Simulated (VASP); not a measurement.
Crystal: Ce.

```
CELL_PARAMETERS angstrom
0.00000 2.58060 2.58060
2.58060 0.00000 2.58060
2.58060 2.58060 0.00000
ATOMIC_POSITIONS crystal
Ce 0.00000 0.00000 0.00000
```

Base run:

* Program: VASP 6.6.1
* Functional: revPBE
* Potentials or basis: VASP PAW PBE potentials, release 64 (Ce)
* Cutoff: 500 eV
* k mesh: 9 × 9 × 9
* Occupations: fermi-dirac, width 0.1 eV
* Spin: collinear spin, ferromagnetic start
* Starting moments: [0.7] μB

Its results: pressure -3.5 GPa; net moment 0.87 μB per cell; site moments Ce +0.72 μB.

Q: The run is repeated on the same cell with these changes: functional from revPBE to BLYP. What comes out?

A: Pressure -2.3 GPa; net moment 0.73 μB per cell; site moments Ce +0.63 μB.

Caveats: the magnetic or orbital state may not be the lowest; the PAW data sets were made with another functional, which shifts forces and pressure a little; the cell stands under tension (at least some runs).

Wall-clock times: revPBE single point, 2.2 min; BLYP single point, 2.9 min. They ran on one MPI rank of Intel Xeon 8481C. Launch command: `mpirun -np 1 vasp_std > vasp.out`. Each time covers all that its run computed. The hosts were shared, so the times are rough.
